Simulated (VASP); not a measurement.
# NaSrCl3 (P1) in VASP: single point with PBEsol

Aim: the single point of NaSrCl3 with PBEsol.

All numbers are computed with VASP 6.6.1; they aren't measurements. Logs are shortened: lines on timing, memory, paths and dates and some standing lists are left out, and cuts for length are marked.

## 1. The cell of the first run

The typed cell holds 20 atoms: a = 7.437 Å, b = 7.077 Å, c = 10.075 Å, α = 90.00°, β = 90.00°, γ = 90.00°.

## 2. Single point, PBEsol

INCAR reads:

```
SYSTEM = NaSrCl3
  PREC = Accurate
  ENCUT = 500
  EDIFF = 1E-6
  ISMEAR = -1
  SIGMA = 0.05
  LREAL = .False.
  LASPH = .True.
  NELM = 120
  ALGO = Normal
  ISIF = 2
  LWAVE = .False.
  LCHARG = .False.
  GGA = PS
  NBANDS = 92
  GGA_COMPAT = .False.
```

KPOINTS reads:

```
Automatic mesh
0
Gamma
  2 2 2
  0 0 0
```

POSCAR reads:

```
NaSrCl3
1.0
    5.2587967691      5.2583275124     -0.0002195145
   -5.0035999019      5.0044238849      0.0002167926
    0.0001498269      0.0005835476     10.0750845663
Na Sr Cl
4 4 12
Direct
    0.0230570443      0.0019860977     -0.0473349927
   -0.0260577038      0.0046844801      0.4526416709
    0.5230126335      0.5046503710     -0.0473876981
    0.4739134107      0.5019241694      0.4526070564
    0.5610993743     -0.0068072512      0.2284328897
    0.4358148511      0.0133910361      0.7284646442
    1.0610909189      0.5133361733      0.2283972332
    0.9358039707      0.4932997770      0.7284280841
    0.3728798239     -0.1459008551     -0.0019332956
    0.2707917971      0.8071488061      0.3594846411
    0.4193780864      0.3659426995      0.1941438540
    0.6238656501      0.1525086124      0.4981070916
    0.0775634979      0.8659983573      0.6942248001
    0.2260598410      0.3072283368      0.8595226539
    0.8729381355      0.6526027481     -0.0019223884
    0.9193338940      0.1406117139      0.1941842582
    0.7708945715      0.6993988653      0.3595394313
    1.1239216783      0.3540545243      0.4981222218
    0.7260742948      0.1994563224      0.8594992561
    0.5775745735      0.6406671122      0.6941583136
```

Potentials or basis: VASP PAW PBE potentials, release 64 (Na_pv, Sr_sv, Cl).

The run is started by

```console
> cat potpaw_PBE.64/Na_pv/POTCAR potpaw_PBE.64/Sr_sv/POTCAR potpaw_PBE.64/Cl/POTCAR > POTCAR
> mpirun -np 1 vasp_std > vasp.out
```

OUTCAR:

```text
SYSTEM = NaSrCl3
   PREC = Accurate
   ENCUT = 500
   EDIFF = 1E-6
   ISMEAR = -1
   LREAL = .False.
   LASPH = .True.
   NELM = 120
   ISIF = 2
   GGA = PS

 ion  position               nearest neighbor table
   1  0.023  0.002  0.953-   6 3.81
   2  0.974  0.005  0.453-   5 3.81
   3  0.523  0.505  0.953-   8 3.81
   4  0.474  0.502  0.453-   7 3.81
   5  0.561  0.993  0.228-  10 2.85  11 2.86  16 2.88   9 2.88  17 2.92  12 2.98   2 3.81   7 5.04
                             7 5.04   6 5.12   6 5.13
   6  0.436  0.013  0.728-  19 2.85  20 2.86  13 2.88  12 2.88  14 2.92   9 2.98   1 3.81   8 5.04
                             8 5.04   5 5.12   5 5.13
   7  0.061  0.513  0.228-  17 2.85  16 2.86  11 2.88  15 2.88  10 2.92  18 2.98   4 3.81   5 5.04
                             5 5.04   8 5.12   8 5.13
   8  0.936  0.493  0.728-  14 2.85  13 2.86  20 2.88  18 2.88  19 2.92  15 2.98   3 3.81   6 5.04
                             6 5.04   7 5.12   7 5.13
   9  0.373  0.854  0.998-   5 2.88   6 2.98
  10  0.271  0.807  0.359-   5 2.85   7 2.92
  11  0.419  0.366  0.194-   5 2.86   7 2.88
  12  0.624  0.153  0.498-   6 2.88   5 2.98
  13  0.078  0.866  0.694-   8 2.86   6 2.88
  14  0.226  0.307  0.860-   8 2.85   6 2.92
  15  0.873  0.653  0.998-   7 2.88   8 2.98
  16  0.919  0.141  0.194-   7 2.86   5 2.88
  17  0.771  0.699  0.360-   7 2.85   5 2.92
  18  0.124  0.354  0.498-   8 2.88   7 2.98
  19  0.726  0.199  0.859-   6 2.85   8 2.92
  20  0.578  0.641  0.694-   6 2.86   8 2.88

  LATTYP: Found a simple monoclinic cell.
 ALAT       =    12.3117379004
 B/A-ratio  =     0.6040357559
 C/A-ratio  =     1.7346303716
 COS(beta)  =    -0.9625323985

  Lattice vectors:

 A1 = (   5.0037497288,  -5.0038403373,  10.0748677737)
 A2 = (  -5.2587967691,  -5.2583275124,   0.0002195145)
 A3 = (  -5.0038995557,   5.0032567897, -20.1499523400)

Analysis of symmetry for initial positions (statically):
=====================================================================
 Subroutine PRICEL returns:
 Original cell was already a primitive cell.

 Routine SETGRP: Setting up the symmetry group for a
 simple monoclinic supercell.

 Subroutine GETGRP returns: Found  1 space group operations
 (whereof  1 operations were pure point group operations)
 out of a pool of  4 trial point group operations.

The static configuration has the point symmetry C_1 .

Analysis of symmetry for dynamics (positions and initial velocities):
=====================================================================
 Subroutine PRICEL returns:
 Original cell was already a primitive cell.

 Routine SETGRP: Setting up the symmetry group for a
 simple monoclinic supercell.

 Subroutine GETGRP returns: Found  1 space group operations
 (whereof  1 operations were pure point group operations)
 out of a pool of  4 trial point group operations.

The dynamic configuration has the point symmetry C_1 .

 Subroutine INISYM returns: Found  1 space group operations
 (whereof  1 operations are pure point group operations),
 and found     1 'primitive' translations

----------------------------------------------------------------------------------------

                                     Primitive cell

  volume of cell :     530.2297

  direct lattice vectors                    reciprocal lattice vectors
     5.258796769  5.258327512 -0.000219515     0.095090854  0.095075197 -0.000006921
    -5.003599902  5.004423885  0.000216793    -0.099915368  0.099924284 -0.000004302
     0.000149827  0.000583548 10.075084566     0.000004222 -0.000000079  0.099254750

  length of vectors
     7.436729909  7.076741513 10.075084584     0.134467705  0.141307974  0.099254750

  position of ions in fractional coordinates (direct lattice)
     0.023057044  0.001986098  0.952665007
     0.973942296  0.004684480  0.452641671
     0.523012634  0.504650371  0.952612302
     0.473913411  0.501924169  0.452607056
     0.561099374  0.993192749  0.228432890
     0.435814851  0.013391036  0.728464644
[... 12 lines left out ...]
     0.726074295  0.199456322  0.859499256
     0.577574574  0.640667112  0.694158314

  ion indices of the primitive-cell ions
   primitive index   ion index
                 1           1
                 2           2
                 3           3
                 4           4
                 5           5
                 6           6
[... 12 lines left out ...]
                19          19
                20          20

----------------------------------------------------------------------------------------

 KPOINTS: Automatic mesh

Automatic generation of k-mesh.
 Grid dimensions read from file:
 generate k-points for:    2    2    2

 Generating k-lattice:

  Cartesian coordinates                     Fractional coordinates (reciprocal lattice)
     0.047545427  0.047537599 -0.000003460     0.500000000 -0.000000000  0.000000000
    -0.049957684  0.049962142 -0.000002151     0.000000000  0.500000000  0.000000000
     0.000002111 -0.000000039  0.049627375    -0.000000000  0.000000000  0.500000000

  Length of vectors
     0.067233852  0.070653987  0.049627375

  Shift w.r.t. Gamma in fractional coordinates (k-lattice)
     0.000000000  0.000000000  0.000000000

 Subroutine IBZKPT returns following result:
 ===========================================

 Found      8 irreducible k-points:

 Following reciprocal coordinates:
            Coordinates               Weight
  0.000000  0.000000  0.000000      1.000000
  0.500000 -0.000000  0.000000      1.000000
  0.000000  0.500000  0.000000      1.000000
  0.500000  0.500000  0.000000      1.000000
 -0.000000  0.000000  0.500000      1.000000
  0.500000  0.000000  0.500000      1.000000
  0.000000  0.500000  0.500000      1.000000
  0.500000  0.500000  0.500000      1.000000
   k-points           NKPTS =      8   k-points in BZ     NKDIM =      8   number of bands    NBANDS=     92
   number of dos      NEDOS =    301   number of ions     NIONS =     20
   total plane-waves  NPLWV = 233280
   dimension x,y,z NGX =    54 NGY =   54 NGZ =   80
   dimension x,y,z NGXF=   108 NGYF=  108 NGZF=  160
   ions per type =               4   4  12
   NGX,Y,Z   is equivalent  to a cutoff of  12.07, 12.69, 13.20 a.u.
   NGXF,Y,Z  is equivalent  to a cutoff of  24.14, 25.37, 26.40 a.u.
 SYSTEM =  NaSrCl3
   PREC   = accura    normal or accurate (medium, high low for compatibility)
   ISTART =      0    job   : 0-new  1-cont  2-samecut
   ICHARG =      2    charge: 1-file 2-atom 10-const
   ISPIN  =      1    spin polarized calculation?
   LNONCOLLINEAR =      F non collinear calculations
   LSORBIT =      F    spin-orbit coupling
   LASPH  =      T    aspherical Exc in radial PAW
   ENCUT  =  500.0 eV  36.75 Ry    6.06 a.u.  13.56 12.90 18.37*2*pi/ulx,y,z
   NELM   =    120;   NELMIN=  2; NELMDL= -5     # of ELM steps
   EDIFF  = 0.1E-05   stopping-criterion for ELM
   LREAL  =      F    real-space projection
   EDIFFG = 0.1E-04   stopping-criterion for IOM
   NSW    =      0    number of steps for IOM
   IBRION =     -1    ionic relax: 0-MD 1-quasi-New 2-CG
   NFREE  =      0    steps in history (QN), initial steepest desc. (CG)
   ISIF   =      2    stress and relaxation
   ISYM   =      2    0-nonsym 1-usesym 2-fastsym
   POTIM  = 0.5000    time-step for ionic-motion
   TEBEG  =    0.0;   TEEND  =   0.0 temperature during run
   PSTRESS=    0.0 pullay stress
   NELECT =     152.0000    total number of electrons
   NUPDOWN=      -1.0000    fix difference up-down
   EMIN   =  10.00;   EMAX   =-10.00  energy-range for DOS
   EFERMI =   0.00;   METHOD = LEGACY
   ISMEAR =    -1;   SIGMA  =   0.05  broadening in eV -4-tet -1-fermi 0-gaus
   EFERMI_NEDOS =   21; number of points for ismear=-14 and -15
   IALGO  =     38    algorithm
   IMIX   =      4    mixing-type and parameters
     AMIX     =   0.40;   BMIX     =  1.00
     AMIX_MAG =   1.60;   BMIX_MAG =  1.00
  volume/ion in A,a.u.               =      26.51       178.91
  Fermi-wavevector in a.u.,A,eV,Ry     =   1.079447  2.039859 15.853589  1.165206
  Thomas-Fermi vector in A             =   2.215412
   LORBIT       =      0    0 simple, 1 ext, 2 COOP (PROOUT), +10 PAW based schemes
   GGA     = PS    functional components
   LHFCALC =     F    Hartree Fock is set to
   AEXX    =    0.0000 exact exchange contribution
   IVDW    =     0    specifies the selected vdW correction
   LEPSILON=     F    determine dielectric tensor
   LRPA    =     F    only Hartree local field effects (RPA)
 non-spin polarized calculation
  energy-cutoff  :      500.00
  volume of cell :      530.23
 maximum number of plane-waves:     13500
   NGX = 27   NGY = 25   NGZ = 37

 number of electron     152.0000004 magnetization

 Free energy of the ion-electron system (eV)
  ---------------------------------------------------
  ext. energy  EPLUGINS =         0.00000000
  ---------------------------------------------------
  free energy    TOTEN  =       -80.58141892 eV

  energy without entropy =      -80.58141892  energy(sigma->0) =      -80.58141892

 E-fermi :   0.6286     XC(G=0):  -8.3485

 val. band max:       -0.5693983740   @ k =   0.0000   0.0000   0.0000
 cond. band min:       4.5486964171   @ k =   0.0000   0.0000   0.0000
 fundamental gap:      5.1180947910
 Fermi energy:         0.6285708049

 k-point     1 :       0.0000    0.0000    0.0000
  band No.  band energies     occupation
      1     -33.0057      2.00000
      2     -33.0041      2.00000
      3     -33.0040      2.00000
      4     -33.0024      2.00000
      5     -21.2167      2.00000
      6     -21.2158      2.00000
[... 80 lines left out ...]
     87       6.4883      0.00000
     88       6.6919      0.00000

 k-point     2 :       0.5000   -0.0000    0.0000
  band No.  band energies     occupation
      1     -33.0050      2.00000
      2     -33.0047      2.00000
      3     -33.0033      2.00000
      4     -33.0032      2.00000
      5     -21.2162      2.00000
      6     -21.2159      2.00000
[... 80 lines left out ...]
     87       6.4519      0.00000
     88       6.4521      0.00000

 k-point     3 :       0.0000    0.5000    0.0000
  band No.  band energies     occupation
      1     -33.0050      2.00000
      2     -33.0047      2.00000
      3     -33.0034      2.00000
      4     -33.0031      2.00000
      5     -21.2163      2.00000
      6     -21.2159      2.00000
[... 80 lines left out ...]
     87       6.5717      0.00000
     88       6.5723      0.00000

 k-point     4 :       0.5000    0.5000    0.0000
  band No.  band energies     occupation
      1     -33.0050      2.00000
      2     -33.0047      2.00000
      3     -33.0033      2.00000
      4     -33.0032      2.00000
      5     -21.2164      2.00000
      6     -21.2161      2.00000
[... 80 lines left out ...]
     87       6.5070      0.00000
     88       6.5073      0.00000

 k-point     5 :      -0.0000    0.0000    0.5000
  band No.  band energies     occupation
      1     -33.0056      2.00000
      2     -33.0041      2.00000
      3     -33.0039      2.00000
      4     -33.0025      2.00000
      5     -21.2158      2.00000
      6     -21.2154      2.00000
[... 80 lines left out ...]
     87       6.4898      0.00000
     88       6.4904      0.00000

 k-point     6 :       0.5000    0.0000    0.5000
  band No.  band energies     occupation
      1     -33.0049      2.00000
      2     -33.0046      2.00000
      3     -33.0034      2.00000
      4     -33.0033      2.00000
      5     -21.2150      2.00000
      6     -21.2148      2.00000
[... 80 lines left out ...]
     87       6.4244      0.00000
     88       6.4245      0.00000

 k-point     7 :       0.0000    0.5000    0.5000
  band No.  band energies     occupation
      1     -33.0050      2.00000
      2     -33.0046      2.00000
      3     -33.0034      2.00000
      4     -33.0032      2.00000
      5     -21.2151      2.00000
      6     -21.2148      2.00000
[... 80 lines left out ...]
     87       6.5698      0.00000
     88       6.5706      0.00000

 k-point     8 :       0.5000    0.5000    0.5000
  band No.  band energies     occupation
      1     -33.0049      2.00000
      2     -33.0046      2.00000
      3     -33.0034      2.00000
      4     -33.0033      2.00000
      5     -21.2153      2.00000
      6     -21.2151      2.00000
[... 80 lines left out ...]
     87       6.4907      0.00000
     88       6.4909      0.00000
 [bands above 88 left out]

------------------------ aborting loop because EDIFF is reached ----------------------------------------

  FORCE on cell =-STRESS in cart. coord.  units (eV):
  Direction    XX          YY          ZZ          XY          YZ          ZX
  --------------------------------------------------------------------------------------
  -------------------------------------------------------------------------------------
  Total        0.2515172      0.2543433      0.2025721      0.0350275     -0.0032631      0.0006603
  in kB        0.7600010      0.7685406      0.6121052      0.1058415     -0.0098601      0.0019952
  external PRESSURE =       0.7135490 kB  Pullay stress =       0.0000000 kB

 VOLUME and BASIS-vectors are now :
 -----------------------------------------------------------------------------
  energy-cutoff  :      500.00
  volume of cell :      530.23
      direct lattice vectors                 reciprocal lattice vectors
     5.258796769  5.258327512 -0.000219515     0.095090854  0.095075197 -0.000006921
    -5.003599902  5.004423885  0.000216793    -0.099915368  0.099924284 -0.000004302
     0.000149827  0.000583548 10.075084566     0.000004222 -0.000000079  0.099254750

 POSITION                                       TOTAL-FORCE (eV/Angst)
 -----------------------------------------------------------------------------------
      0.11146      0.13174      9.59818        -0.001764     -0.001075      0.001128
      5.09839      5.14501      4.56019         0.000982     -0.000608      0.002281
      0.22549      5.27621      9.59764        -0.000940     -0.001115      0.001521
     -0.01915      5.00410      4.56006         0.000013      0.000995      0.002137
     -2.01880      7.92094      2.30157         0.002479     -0.002324     -0.011272
      2.22497      2.35910      7.33925        -0.002645      0.001503     -0.011406
[... 12 lines left out ...]
      2.82041      4.81660      8.65941         0.005379      0.002207      0.014326
     -0.16819      6.24365      6.99372         0.000575     -0.011212     -0.001296
 -----------------------------------------------------------------------------------
    total drift:                               -0.002113     -0.001664      0.001513

  FREE ENERGIE OF THE ION-ELECTRON SYSTEM (eV)
  ---------------------------------------------------
  free  energy   TOTEN  =       -80.5814189163 eV

  energy  without entropy=      -80.5814189163  energy(sigma->0) =      -80.58141892
```

It used 680 s of CPU time on 1 thread of Intel Xeon 8481C, on a shared host.

What came out:

```yaml
Free_energy: -80.5814 eV
Pressure: 0.1 GPa
Largest_force: 0.015 eV/Å
Band_gap_on_the_k_mesh: 5.12 eV
```

Forces in eV/Å, atoms in the order of the input:
```
Na  -0.002 -0.001  0.001
Na   0.001 -0.001  0.002
Na  -0.001 -0.001  0.002
Na   0.000  0.001  0.002
Sr   0.002 -0.002 -0.011
Sr  -0.003  0.002 -0.011
Sr  -0.002  0.003 -0.011
Sr   0.003 -0.002 -0.011
Cl  -0.001 -0.012 -0.002
Cl  -0.004 -0.002  0.014
Cl  -0.002  0.011 -0.001
Cl   0.003  0.013 -0.005
Cl  -0.011  0.002 -0.002
Cl   0.002  0.005  0.014
Cl  -0.013 -0.003 -0.002
Cl   0.010 -0.001 -0.001
Cl  -0.003 -0.005  0.014
Cl   0.013  0.003 -0.004
Cl   0.005  0.002  0.014
Cl   0.001 -0.011 -0.001
```

Levels at points of the mesh, in eV from the valence-band top:
```csv
k point,band 74,band 75,band 76,band 77,band 78,band 79
"(0.00, 0.00, 0.00)",-0.12,-0.12,0.00,5.12,6.42,6.49
"(0.50, 0.00, 0.00)",-0.23,-0.07,-0.07,6.25,6.25,6.54
"(0.00, 0.50, 0.00)",-0.27,-0.07,-0.07,6.20,6.20,6.38
"(0.50, 0.50, 0.00)",-0.18,-0.15,-0.15,6.38,6.38,6.38
"(0.00, 0.00, 0.50)",-0.19,-0.14,-0.14,5.87,5.87,6.63
"(0.50, 0.00, 0.50)",-0.19,-0.19,-0.19,6.50,6.50,6.50
"(0.00, 0.50, 0.50)",-0.19,-0.16,-0.16,6.30,6.30,6.45
"(0.50, 0.50, 0.50)",-0.26,-0.19,-0.19,6.32,6.32,6.49
```

Caveat: the k points lie up to 0.44 Å⁻¹ apart; the PAW data sets were made with another functional, which shifts forces and pressure a little.
